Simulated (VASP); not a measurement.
# NaHF2 (R-3m) in VASP: relaxation of cell and atoms with LDA

Aim: the relaxation of cell and atoms of NaHF2 with LDA.

All numbers are computed with VASP 6.6.1; they aren't measurements. Logs are shortened: lines on timing, memory, paths and dates and some standing lists are left out, and cuts for length are marked.

## (1) The cell of the first run

The structure is trigonal, space group R-3m (No. 166). Conventional cell: a = 3.457 Å, b = 3.457 Å, c = 13.917 Å, α = 90.00°, β = 90.00°, γ = 120.00°. Na (site symmetry -3m) has 6 F at 2.26 Å and 6 H at 3.06 Å within 3.1 Å. Within 1.7 Å of H (site symmetry -3m) lie 2 F at 1.25 Å. F (site symmetry 3m) has 1 H at 1.25 Å within 1.7 Å.

## (2) Relaxation of cell and atoms, LDA

Contents of INCAR:

```
PREC = Accurate ; ENCUT = 600
EDIFF = 1E-7 ; ISMEAR = 0
SIGMA = 0.1 ; LREAL = False
LASPH = True ; NELM = 120
ALGO = Normal ; ISIF = 3
LWAVE = False ; LCHARG = False
IBRION = 2 ; NSW = 100
EDIFFG = -0.05 ; GGA_COMPAT = False
NELMIN = 4
```

Contents of KPOINTS:

```
regular mesh
0
Gamma
  6 6 6
```

Contents of POSCAR:

```
NaHF2
1.0
    1.7284452171      0.9979183114      4.6388706988
   -1.7284452171      0.9979183114      4.6388706988
    0.0000000000     -1.9958366228      4.6388706988
Na H F
1 1 2
Direct
    0.0000000000      0.0000000000      0.0000000000
    0.5000000000      0.5000000000      0.5000000000
    0.4100000000      0.4100000000      0.4100000000
    0.5900000000      0.5900000000      0.5900000000
```

Potentials or basis: VASP PAW LDA potentials, release 64 (Na_pv, H, F).

On the command line:

```bash
cat potpaw_LDA.64/Na_pv/POTCAR potpaw_LDA.64/H/POTCAR potpaw_LDA.64/F/POTCAR > POTCAR
mpirun -np 1 vasp_std > vasp.out
```

OUTCAR:

```text
PREC = Accurate
   ENCUT = 600
   EDIFF = 1E-7
   ISMEAR = 0
   LREAL = False
   LASPH = True
   NELM = 120
   ISIF = 3
   IBRION = 2
   NSW = 100
   EDIFFG = -0.05
   NELMIN = 4

 ion  position               nearest neighbor table
   1  0.000  0.000  0.000-   4 2.26   4 2.26   3 2.26   3 2.26   4 2.26   3 2.26
   2  0.500  0.500  0.500-   3 1.25   4 1.25
   3  0.410  0.410  0.410-   2 1.25   1 2.26   1 2.26   1 2.26
   4  0.590  0.590  0.590-   2 1.25   1 2.26   1 2.26   1 2.26

  LATTYP: Found a trigonal (rhomboedric) cell.
 ALAT       =     5.0499985332
 COS(alpha) =     0.7657073146

  Lattice vectors:

 A1 = (   1.7284452171,   0.9979183114,   4.6388706988)
 A2 = (  -1.7284452171,   0.9979183114,   4.6388706988)
 A3 = (   0.0000000000,  -1.9958366228,   4.6388706988)

Analysis of symmetry for initial positions (statically):
=====================================================================
 Subroutine PRICEL returns:
 Original cell was already a primitive cell.

 Routine SETGRP: Setting up the symmetry group for a
 trigonal (rhombohedral) supercell.

 Subroutine GETGRP returns: Found 12 space group operations
 (whereof 12 operations were pure point group operations)
 out of a pool of 12 trial point group operations.

The static configuration has the point symmetry D_3d.

Analysis of symmetry for dynamics (positions and initial velocities):
=====================================================================
 Subroutine PRICEL returns:
 Original cell was already a primitive cell.

 Routine SETGRP: Setting up the symmetry group for a
 trigonal (rhombohedral) supercell.

 Subroutine GETGRP returns: Found 12 space group operations
 (whereof 12 operations were pure point group operations)
 out of a pool of 12 trial point group operations.

The dynamic configuration has the point symmetry D_3d.

 Subroutine INISYM returns: Found 12 space group operations
 (whereof 12 operations are pure point group operations),
 and found     1 'primitive' translations

----------------------------------------------------------------------------------------

                                     Primitive cell

  volume of cell :      48.0081

  direct lattice vectors                    reciprocal lattice vectors
     1.728445217  0.997918311  4.638870699     0.289277320  0.167014339  0.071856569
    -1.728445217  0.997918311  4.638870699    -0.289277320  0.167014339  0.071856569
     0.000000000 -1.995836623  4.638870699     0.000000000 -0.334028677  0.071856569

  length of vectors
     5.049998533  5.049998533  5.049998533     0.341670197  0.341670197  0.341670197

  position of ions in fractional coordinates (direct lattice)
     0.000000000  0.000000000  0.000000000
     0.500000000  0.500000000  0.500000000
     0.410000000  0.410000000  0.410000000
     0.590000000  0.590000000  0.590000000

  ion indices of the primitive-cell ions
   primitive index   ion index
                 1           1
                 2           2
                 3           3
                 4           4

----------------------------------------------------------------------------------------

 KPOINTS: regular mesh

Automatic generation of k-mesh.
 Grid dimensions read from file:
 generate k-points for:    6    6    6

 Generating k-lattice:

  Cartesian coordinates                     Fractional coordinates (reciprocal lattice)
     0.048212887  0.027835723  0.011976095     0.166666667 -0.000000000  0.000000000
    -0.048212887  0.027835723  0.011976095    -0.000000000  0.166666667  0.000000000
     0.000000000 -0.055671446  0.011976095     0.000000000  0.000000000  0.166666667

  Length of vectors
     0.056945033  0.056945033  0.056945033

  Shift w.r.t. Gamma in fractional coordinates (k-lattice)
     0.000000000  0.000000000  0.000000000

 Subroutine IBZKPT returns following result:
 ===========================================

 Found     32 irreducible k-points:

 Following reciprocal coordinates:
            Coordinates               Weight
  0.000000  0.000000  0.000000      1.000000
  0.166667  0.000000  0.000000      6.000000
  0.333333 -0.000000  0.000000      6.000000
  0.500000  0.000000 -0.000000      3.000000
  0.166667  0.166667  0.000000      6.000000
  0.333333  0.166667 -0.000000     12.000000
[... 16 lines left out ...]
  0.500000  0.500000  0.166667      6.000000
 -0.333333  0.500000  0.166667     12.000000
 [... further k-points ...]
   k-points           NKPTS =     32   k-points in BZ     NKDIM =     32   number of bands    NBANDS=     15
   number of dos      NEDOS =    301   number of ions     NIONS =      4
   total plane-waves  NPLWV =  64000
   dimension x,y,z NGX =    40 NGY =   40 NGZ =   40
   dimension x,y,z NGXF=    80 NGYF=   80 NGZF=   80
   ions per type =               1   1   2
   NGX,Y,Z   is equivalent  to a cutoff of  13.17, 13.17, 13.17 a.u.
   NGXF,Y,Z  is equivalent  to a cutoff of  26.34, 26.34, 26.34 a.u.
 SYSTEM =  unknown system
   PREC   = accura    normal or accurate (medium, high low for compatibility)
   ISTART =      0    job   : 0-new  1-cont  2-samecut
   ICHARG =      2    charge: 1-file 2-atom 10-const
   ISPIN  =      1    spin polarized calculation?
   LNONCOLLINEAR =      F non collinear calculations
   LSORBIT =      F    spin-orbit coupling
   LASPH  =      T    aspherical Exc in radial PAW
   ENCUT  =  600.0 eV  44.10 Ry    6.64 a.u.  10.09 10.09 10.09*2*pi/ulx,y,z
   NELM   =    120;   NELMIN=  4; NELMDL= -5     # of ELM steps
   EDIFF  = 0.1E-06   stopping-criterion for ELM
   LREAL  =      F    real-space projection
   EDIFFG = -.5E-01   stopping-criterion for IOM
   NSW    =    100    number of steps for IOM
   IBRION =      2    ionic relax: 0-MD 1-quasi-New 2-CG
   NFREE  =      1    steps in history (QN), initial steepest desc. (CG)
   ISIF   =      3    stress and relaxation
   ISYM   =      2    0-nonsym 1-usesym 2-fastsym
   POTIM  = 0.5000    time-step for ionic-motion
   TEBEG  =    0.0;   TEEND  =   0.0 temperature during run
   PSTRESS=    0.0 pullay stress
   NELECT =      22.0000    total number of electrons
   NUPDOWN=      -1.0000    fix difference up-down
   EMIN   =  10.00;   EMAX   =-10.00  energy-range for DOS
   EFERMI =   0.00;   METHOD = LEGACY
   ISMEAR =     0;   SIGMA  =   0.10  broadening in eV -4-tet -1-fermi 0-gaus
   EFERMI_NEDOS =   21; number of points for ismear=-14 and -15
   IALGO  =     38    algorithm
   IMIX   =      4    mixing-type and parameters
     AMIX     =   0.40;   BMIX     =  1.00
     AMIX_MAG =   1.60;   BMIX_MAG =  1.00
  volume/ion in A,a.u.               =      12.00        80.99
  Fermi-wavevector in a.u.,A,eV,Ry     =   1.262150  2.385118 21.674393  1.593023
  Thomas-Fermi vector in A             =   2.395573
   LORBIT       =      0    0 simple, 1 ext, 2 COOP (PROOUT), +10 PAW based schemes
   GGA     = CA    functional components
   LHFCALC =     F    Hartree Fock is set to
   AEXX    =    0.0000 exact exchange contribution
   IVDW    =     0    specifies the selected vdW correction
   LEPSILON=     F    determine dielectric tensor
   LRPA    =     F    only Hartree local field effects (RPA)
 conjugate gradient relaxation of ions
 non-spin polarized calculation
 Gauss-broadening in eV      SIGMA  =   0.10
  energy-cutoff  :      600.00
  volume of cell :       48.01
 maximum number of plane-waves:      1622
   NGX = 21   NGY = 21   NGZ = 21

--------------------------------------- Ionic step        1  -------------------------------------------

 number of electron      21.9999997 magnetization

 Free energy of the ion-electron system (eV)
  ---------------------------------------------------
  ext. energy  EPLUGINS =         0.00000000
  ---------------------------------------------------
  free energy    TOTEN  =       -18.50236753 eV

  energy without entropy =      -18.50236753  energy(sigma->0) =      -18.50236753

------------------------ aborting loop because EDIFF is reached ----------------------------------------

  FORCE on cell =-STRESS in cart. coord.  units (eV):
  Direction    XX          YY          ZZ          XY          YZ          ZX
  --------------------------------------------------------------------------------------
  -------------------------------------------------------------------------------------
  Total       -0.5060816     -0.5060816     -5.4024360      0.0000000     -0.0000000      0.0000000
  in kB      -16.8895071    -16.8895071   -180.2959968      0.0000000     -0.0000000      0.0000000
  external PRESSURE =     -71.3583370 kB  Pullay stress =       0.0000000 kB
[... 95 lines left out ...]
  FREE ENERGIE OF THE ION-ELECTRON SYSTEM (eV)
  ---------------------------------------------------
  free  energy   TOTEN  =       -18.7793649538 eV

  energy  without entropy=      -18.7793649538  energy(sigma->0) =      -18.77936495

[... ionic steps 4 to 11 ...]

--------------------------------------- Ionic step       12  -------------------------------------------

 number of electron      22.0000001 magnetization

------------------------ aborting loop because EDIFF is reached ----------------------------------------

  FORCE on cell =-STRESS in cart. coord.  units (eV):
  Direction    XX          YY          ZZ          XY          YZ          ZX
  --------------------------------------------------------------------------------------
  -------------------------------------------------------------------------------------
  Total       -0.0532245     -0.0532245     -0.1402384      0.0000000     -0.0000000     -0.0000000
  in kB       -1.9493347     -1.9493347     -5.1362022      0.0000000     -0.0000000     -0.0000000
  external PRESSURE =      -3.0116239 kB  Pullay stress =       0.0000000 kB
[... 61 lines left out ...]
  energy  without entropy=      -18.7961993912  energy(sigma->0) =      -18.79619939

--------------------------------------- Ionic step       14  -------------------------------------------

 number of electron      21.9999997 magnetization

 Free energy of the ion-electron system (eV)
  ---------------------------------------------------
  ext. energy  EPLUGINS =         0.00000000
  ---------------------------------------------------
  free energy    TOTEN  =       -18.79643878 eV

  energy without entropy =      -18.79643878  energy(sigma->0) =      -18.79643878

 E-fermi :  -3.3739     XC(G=0):  -9.2511

 val. band max:       -3.9021096270   @ k =   0.5000   0.5000   0.5000
 cond. band min:       2.9723116418   @ k =   0.0000   0.0000   0.0000
 fundamental gap:      6.8744212688
 Fermi energy:        -3.3738688313

 k-point     1 :       0.0000    0.0000    0.0000
  band No.  band energies     occupation
      1     -24.1521      2.00000
      2     -23.0900      2.00000
      3     -21.8881      2.00000
      4     -21.8881      2.00000
      5     -21.5698      2.00000
      6      -9.0149      2.00000
      7      -4.3918      2.00000
      8      -4.3918      2.00000
      9      -4.1833      2.00000
     10      -4.1833      2.00000
     11      -4.1195      2.00000
     12       2.9723      0.00000
     13       9.3518      0.00000
     14      10.6844      0.00000
     15      13.6503      0.00000
[... 397 lines left out ...]
 k-point    24 :      -0.3333    0.5000    0.1667
  band No.  band energies     occupation
      1     -23.9943      2.00000
      2     -23.1596      2.00000
      3     -21.9391      2.00000
      4     -21.8791      2.00000
      5     -21.5821      2.00000
      6      -8.3864      2.00000
      7      -5.3343      2.00000
      8      -5.0201      2.00000
      9      -4.9531      2.00000
     10      -4.3935      2.00000
     11      -4.1429      2.00000
     12       7.7201      0.00000
     13       9.1677      0.00000
     14       9.5516      0.00000
     15      10.4892      0.00000

 [... further k-points ...]

------------------------ aborting loop because EDIFF is reached ----------------------------------------

  FORCE on cell =-STRESS in cart. coord.  units (eV):
  Direction    XX          YY          ZZ          XY          YZ          ZX
  --------------------------------------------------------------------------------------
  -------------------------------------------------------------------------------------
  Total       -0.0689028     -0.0689028     -0.0571907      0.0000000      0.0000000      0.0000000
  in kB       -2.5238761     -2.5238761     -2.0948687      0.0000000      0.0000000      0.0000000
  external PRESSURE =      -2.3808736 kB  Pullay stress =       0.0000000 kB
[... 19 lines left out ...]
  FREE ENERGIE OF THE ION-ELECTRON SYSTEM (eV)
  ---------------------------------------------------
  free  energy   TOTEN  =       -18.7964387837 eV

  energy  without entropy=      -18.7964387837  energy(sigma->0) =      -18.79643878

 reached required accuracy - stopping structural energy minimisation
```

Run time: 6.4 min. Hardware: 1 thread of Intel Xeon (Emerald Rapids), shared host; peak memory 0.21 GiB.

Results:

```yaml
Free_energy: -18.7964 eV
Relaxed_volume: 10.94 Å³/atom
Relaxed_cell: a = 4.926 Å, b = 4.926 Å, c = 4.926 Å, α = 39.61°, β = 39.61°, γ = 39.61°
Space_group_after_relaxing_to_0.1_Å: R-3m (No. 166)
Energy_gained_by_relaxing: 73.5 meV/atom
Ionic_steps: 14
Pressure_after_relaxing: -0.2 GPa
Largest_force_after_relaxing: 0.004 eV/Å
Band_gap_on_the_k_mesh: 6.87 eV (least direct gap 7.09 eV)
```

Forces on the atoms (eV/Å):
```
Na   0.000  0.000  0.000
H    0.000  0.000  0.000
F    0.000  0.000 -0.004
F    0.000  0.000  0.004
```

The path:
| step | energy change (eV) | largest force (eV/Å) | pressure (GPa) | volume (Å³) |
| --- | --- | --- | --- | --- |
| 1 | 0.0000 | 2.1316 | -7.14 | 48.01 |
| 2 | -0.1434 | 2.2783 | 4.48 | 44.33 |
| 3 | -0.2770 | 0.0491 | -1.45 | 45.70 |
| 4 | -0.2773 | 0.0199 | -1.26 | 45.65 |
| 5 | -0.2772 | 0.0840 | -1.09 | 45.60 |
| 6 | -0.2826 | 0.0498 | -0.70 | 45.03 |
| 7 | -0.2879 | 0.0186 | 0.12 | 43.97 |
| 8 | -0.2883 | 0.0419 | 0.38 | 43.63 |
| 9 | -0.2902 | 0.1441 | 0.00 | 43.70 |
| 10 | -0.2907 | 0.2261 | -0.32 | 43.75 |
| 11 | -0.2915 | 0.1983 | -0.31 | 43.75 |
| 12 | -0.2932 | 0.1118 | -0.30 | 43.75 |
| 13 | -0.2938 | 0.0671 | -0.21 | 43.74 |
| 14 | -0.2941 | 0.0035 | -0.24 | 43.74 |

Final structure:
```
Na H F
1.0
     1.66896    0.96358    4.53311
    -1.66896    0.96358    4.53311
     0.00000   -1.92715    4.53311
Na H F
1 1 2
Cartesian
  0.0000 0.0000 0.0000
  0.0000 0.0000 6.7997
  0.0000 0.0000 5.6601
  0.0000 0.0000 7.9392
```

Levels at points of the mesh, in eV from the valence-band top:
```tsv
k point	band 8	band 9	band 10	band 11	band 12	band 13	band 14	band 15
(0.00, 0.00, 0.00)	-0.49	-0.28	-0.28	-0.22	6.87	13.25	14.59	17.55
(0.50, 0.00, 0.00)	-0.71	-0.65	-0.44	-0.38	11.21	11.92	15.47	15.84
(0.50, 0.50, 0.00)	-1.01	-0.89	-0.63	-0.17	12.04	12.31	13.85	14.02
(0.50, 0.50, 0.50)	-0.75	-0.75	0.00	0.00	8.54	10.08	16.23	19.86
```
